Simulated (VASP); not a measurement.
# AlFe2C2 (Cmmm) in VASP: single point with r2SCAN

Aim: the single point of AlFe2C2 with r2SCAN.

Program: VASP 6.6.1. These are calculated values, not measurements. Logs are shortened: lines on timing, memory, paths and dates and some standing lists are left out, and cuts for length are marked.

## 1. The cell of the first run

The structure is orthorhombic, space group Cmmm (No. 65). The conventional cell has a = 2.982 Å, b = 11.267 Å, c = 2.933 Å, α = 90.00°, β = 90.00°, γ = 90.00°. Al (site symmetry mmm) has 2 C at 2.48 Å and 8 Fe at 2.67 Å and 4 Al at 2.93 to 2.98 Å within 3.3 Å. Within 2.3 Å of C (site symmetry m2m) lie 2 C at 1.64 Å and 6 Fe at 2.09 to 2.24 Å. Fe (site symmetry m2m) has 6 C at 2.09 to 2.24 Å and 4 Al at 2.67 Å and 2 Fe at 2.74 Å within 2.8 Å.

## 2. Single point, r2SCAN

The input, POSCAR:

```
AlFe2C2
1.0
    2.9815990200      0.0000000000      0.0000000000
    1.4907995100     -5.6337221900      0.0000000000
    0.0000000000      0.0000000000     -2.9326368700
Al C Fe
1 2 2
Direct
    0.0000000000      0.0000000000      0.0000000000
    0.2200000000      0.5600000000      0.0000000000
    0.7800000000      0.4400000000      0.0000000000
    0.3520000000      0.2960000000      0.5000000000
    0.6480000000      0.7040000000      0.5000000000
```

The input, INCAR.step1:

```
SYSTEM = AlFe2C2
  ALGO = Normal
  EDIFF = 1E-4
  ENCUT = 520
  GGA = PE
  ISMEAR = -5
  LASPH = .True.
  LCHARG = .False.
  LMAXMIX = 4
  LREAL = .False.
  LWAVE = .True.
  NBANDS = 22
  NELM = 100
  PREC = Accurate
  SIGMA = 0.1
```

The input, INCAR.step2:

```
SYSTEM = AlFe2C2
  ALGO = Normal
  EDIFF = 1E-6
  ENCUT = 520
  ISIF = 2
  ISMEAR = -1
  ISTART = 1
  LASPH = .True.
  LCHARG = .False.
  LMAXMIX = 4
  LMIXTAU = .True.
  LORBIT = 10
  LREAL = .False.
  LWAVE = .False.
  METAGGA = R2SCAN
  NBANDS = 22
  NELM = 100
  PREC = Accurate
  SIGMA = 0.1
```

The input, KPOINTS:

```
k-points
0
Gamma
  8 8 8
  0 0 0
```

Potentials or basis: VASP PAW PBE potentials, release 64 (Al, C, Fe).

The run is started by

```sh
> cat potpaw_PBE.64/Al/POTCAR potpaw_PBE.64/C/POTCAR potpaw_PBE.64/Fe/POTCAR > POTCAR
> cp INCAR.step1 INCAR
> mpirun -np 1 vasp_std > vasp.out
> cp INCAR.step2 INCAR
> mpirun -np 1 vasp_std > vasp.out
```

OUTCAR:

```text
SYSTEM = AlFe2C2
   EDIFF = 1E-6
   ENCUT = 520
   ISIF = 2
   ISMEAR = -1
   ISTART = 1
   LASPH = .True.
   LORBIT = 10
   LREAL = .False.
   METAGGA = R2SCAN
   NELM = 100
   PREC = Accurate

 ion  position               nearest neighbor table
   1  0.000  0.000  0.000-   2 2.48   3 2.48   4 2.67   5 2.67   4 2.67   5 2.67   5 2.67   5 2.67
                             4 2.67   4 2.67
   2  0.220  0.560  0.000-   3 1.64   3 1.64   4 2.09   4 2.09   5 2.24   5 2.24   5 2.24   5 2.24
                             1 2.48
   3  0.780  0.440  0.000-   2 1.64   2 1.64   5 2.09   5 2.09   4 2.24   4 2.24   4 2.24   4 2.24
                             1 2.48
   4  0.352  0.296  0.500-   2 2.09   2 2.09   3 2.24   3 2.24   3 2.24   3 2.24   1 2.67   1 2.67
                             1 2.67   1 2.67   5 2.74   5 2.74
   5  0.648  0.704  0.500-   3 2.09   3 2.09   2 2.24   2 2.24   2 2.24   2 2.24   1 2.67   1 2.67
                             1 2.67   1 2.67   4 2.74   4 2.74

  LATTYP: Found a base centered orthorhombic cell.
 ALAT       =     2.9815990200
 B/A-ratio  =     3.7789938568
 C/A-ratio  =     0.9835785598

  Lattice vectors:

 A1 = (   1.4907995100,   5.6337221900,   0.0000000000)
 A2 = (   1.4907995100,  -5.6337221900,   0.0000000000)
 A3 = (   0.0000000000,   0.0000000000,  -2.9326368700)

Analysis of symmetry for initial positions (statically):
=====================================================================
 Subroutine PRICEL returns:
 Original cell was already a primitive cell.

 Routine SETGRP: Setting up the symmetry group for a
 base centered orthorhombic supercell.

 Subroutine GETGRP returns: Found  8 space group operations
 (whereof  8 operations were pure point group operations)
 out of a pool of  8 trial point group operations.

The static configuration has the point symmetry D_2h.

Analysis of symmetry for dynamics (positions and initial velocities):
=====================================================================
 Subroutine PRICEL returns:
 Original cell was already a primitive cell.

 Routine SETGRP: Setting up the symmetry group for a
 base centered orthorhombic supercell.

 Subroutine GETGRP returns: Found  8 space group operations
 (whereof  8 operations were pure point group operations)
 out of a pool of  8 trial point group operations.

The dynamic configuration has the point symmetry D_2h.

 Subroutine INISYM returns: Found  8 space group operations
[... 113 lines left out ...]
   PSTRESS=    0.0 pullay stress
   NELECT =      27.0000    total number of electrons
   NUPDOWN=      -1.0000    fix difference up-down
   EMIN   =  10.00;   EMAX   =-10.00  energy-range for DOS
   EFERMI =   0.00;   METHOD = LEGACY
   ISMEAR =    -1;   SIGMA  =   0.10  broadening in eV -4-tet -1-fermi 0-gaus
   EFERMI_NEDOS =   21; number of points for ismear=-14 and -15
   IALGO  =     38    algorithm
   IMIX   =      4    mixing-type and parameters
     AMIX     =   0.40;   BMIX     =  1.00
     AMIX_MAG =   1.60;   BMIX_MAG =  1.00
  volume/ion in A,a.u.               =       9.85        66.49
  Fermi-wavevector in a.u.,A,eV,Ry     =   1.339764  2.531788 24.422031  1.794969
  Thomas-Fermi vector in A             =   2.468130
   LORBIT       =     10    0 simple, 1 ext, 2 COOP (PROOUT), +10 PAW based schemes
   METAGGA = R2SCAN    functional components
   LHFCALC =     F    Hartree Fock is set to
   AEXX    =    0.0000 exact exchange contribution
   IVDW    =     0    specifies the selected vdW correction
   LEPSILON=     F    determine dielectric tensor
   LRPA    =     F    only Hartree local field effects (RPA)
 non-spin polarized calculation
  energy-cutoff  :      520.00
  volume of cell :       49.26
 maximum number of plane-waves:      1347
 NGX is ok and might be reduce to    24

 number of electron      26.9999993 magnetization

 Free energy of the ion-electron system (eV)
  ---------------------------------------------------
  ext. energy  EPLUGINS =         0.00000000
  ---------------------------------------------------
  free energy    TOTEN  =       -50.10383089 eV

  energy without entropy =      -49.91181571  energy(sigma->0) =      -50.00782330

 E-fermi :   8.3142     XC(G=0): -13.3550

 val. band max:        8.3126202976   @ k =   0.1250   0.0000   0.3750
 cond. band min:       8.3170137512   @ k =  -0.1250   0.1250   0.5000
 fundamental gap:      0.0043934536
 Fermi energy:         8.3142363274

 k-point     1 :       0.0000    0.0000    0.0000
  band No.  band energies     occupation
      1     -10.6448      2.00000
      2      -2.2380      2.00000
      3      -0.8646      2.00000
      4      -0.0374      2.00000
      5       2.1738      2.00000
      6       3.9830      2.00000
[... 589 lines left out ...]
     21      15.3517      0.00000
     22      16.3559      0.00000

 [... further k-points ...]

------------------------ aborting loop because EDIFF is reached ----------------------------------------

  FORCE on cell =-STRESS in cart. coord.  units (eV):
  Direction    XX          YY          ZZ          XY          YZ          ZX
  --------------------------------------------------------------------------------------
  -------------------------------------------------------------------------------------
  Total      -11.0540312     -5.9536838     -5.7865761     -0.0000000      0.0000000      0.0000000
  in kB     -359.5243518   -193.6392522   -188.2041934     -0.0000000      0.0000000      0.0000000
  external PRESSURE =    -247.1225991 kB  Pullay stress =       0.0000000 kB

 VOLUME and BASIS-vectors are now :
 -----------------------------------------------------------------------------
  energy-cutoff  :      520.00
  volume of cell :       49.26
      direct lattice vectors                 reciprocal lattice vectors
     2.981599020  0.000000000  0.000000000     0.335390505  0.088751270  0.000000000
     1.490799510 -5.633722190  0.000000000     0.000000000 -0.177502540  0.000000000
     0.000000000  0.000000000 -2.932636870     0.000000000  0.000000000 -0.340990052

 POSITION                                       TOTAL-FORCE (eV/Angst)
 -----------------------------------------------------------------------------------
      0.00000      0.00000      0.00000         0.000000      0.000000      0.000000
      1.49080     -3.15488      0.00000        -0.000000     -0.841321      0.000000
      2.98160     -2.47884      0.00000        -0.000000      0.841321     -0.000000
      1.49080     -1.66758     -1.46632        -0.000000     -0.588262      0.000000
      2.98160     -3.96614     -1.46632        -0.000000      0.588262     -0.000000
 -----------------------------------------------------------------------------------
    total drift:                                0.000000     -0.000000     -0.000000

  FREE ENERGIE OF THE ION-ELECTRON SYSTEM (eV)
  ---------------------------------------------------
  free  energy   TOTEN  =       -50.1038308860 eV

  energy  without entropy=      -49.9118157105  energy(sigma->0) =      -50.00782330

 total charge

# of ion       s       p       d       tot
------------------------------------------
    1        0.354   0.373   0.000   0.726
    2        0.830   1.475   0.000   2.305
    3        0.830   1.475   0.000   2.305
    4        0.334   0.491   6.557   7.382
    5        0.334   0.491   6.557   7.382
--------------------------------------------------
tot          2.681   4.305  13.114  20.100
```

OSZICAR.step1:

```text
N       E                     dE             d eps       ncg     rms          rms(c)
DAV:   1     0.176096585361E+03    0.17610E+03   -0.11210E+04  4620   0.129E+03
DAV:   2    -0.210585488958E+02   -0.19716E+03   -0.18535E+03  4644   0.299E+02
DAV:   3    -0.385556514553E+02   -0.17497E+02   -0.15984E+02  6250   0.948E+01
DAV:   4    -0.395449552034E+02   -0.98930E+00   -0.97739E+00  5952   0.230E+01
DAV:   5    -0.395789932989E+02   -0.34038E-01   -0.33798E-01  6102   0.406E+00    0.243E+01
DAV:   6    -0.520435155878E+02   -0.12465E+02   -0.13416E+02  6422   0.152E+02    0.419E+01
DAV:   7    -0.344529131900E+02    0.17591E+02   -0.57913E+01  5476   0.117E+02    0.441E+00
DAV:   8    -0.346608660955E+02   -0.20795E+00   -0.45535E+00  6334   0.136E+01    0.269E+00
DAV:   9    -0.346390683063E+02    0.21798E-01   -0.17759E-01  6718   0.386E+00    0.679E-01
DAV:  10    -0.346368277274E+02    0.22406E-02   -0.11455E-02  7270   0.908E-01    0.186E-01
DAV:  11    -0.346367362617E+02    0.91466E-04   -0.10420E-03  5426   0.252E-01    0.574E-02
DAV:  12    -0.346367212310E+02    0.15031E-04   -0.58144E-05  3252   0.104E-01
   1 F= -.34636721E+02 E0= -.34636721E+02  d E =0.000000E+00
```

It took 4.2 min on 1 thread of Intel Xeon Platinum 8488C (Sapphire Rapids), shared host; peak memory 0.25 GiB.

Results:

- Free energy: -50.1038 eV
- Pressure: -24.7 GPa
- Largest force: 0.841 eV/Å
- Band gap on the k mesh: zero (an odd number of electrons rules out a gap without spin polarisation)
- Valence electrons inside the program's atomic spheres: Al 0.73; C 2.31; Fe 7.38

Forces in eV/Å, atoms in the order of the input:
```
Al   0.000  0.000  0.000
C    0.000 -0.841  0.000
C    0.000  0.841  0.000
Fe   0.000 -0.588  0.000
Fe   0.000  0.588  0.000
```

Stress tensor (GPa, compression positive):
```
-35.95   0.00   0.00
  0.00 -19.36   0.00
  0.00   0.00 -18.82
```

Levels at points of the mesh, in eV from the Fermi level:
```
           k point  band 10  band 11  band 12  band 13  band 14  band 15  band 16  band 17  band 18  band 19
(0.00, 0.00, 0.00)    -0.82    -0.73    -0.67    -0.55    -0.43     0.56     1.87     2.48     2.74     3.36
(0.50, 0.00, 0.00)    -0.97    -0.88    -0.76    -0.50    -0.35    -0.01     1.43     2.77     2.88     3.12
(0.00, 0.50, 0.00)    -1.01    -0.84    -0.52    -0.40    -0.25     0.66     1.02     1.93     3.33     4.81
(0.00, 0.00, 0.50)    -1.52    -1.50    -0.51    -0.36    -0.26     0.28     1.01     1.21     1.83     2.25
(0.50, 0.00, 0.50)    -1.18    -1.06    -0.32    -0.14     0.14     1.33     1.34     2.28     2.61     2.99
(0.00, 0.50, 0.50)    -1.68    -1.57    -1.22    -0.54    -0.27     0.05     0.22     1.52     3.74     4.26
```

Caveat: the cell stands under tension; the PAW data sets were made with another functional, which shifts forces and pressure a little; the run has no spin polarisation. Spin polarisation is off, so any magnetic state and its effect on volume and gap are missing.
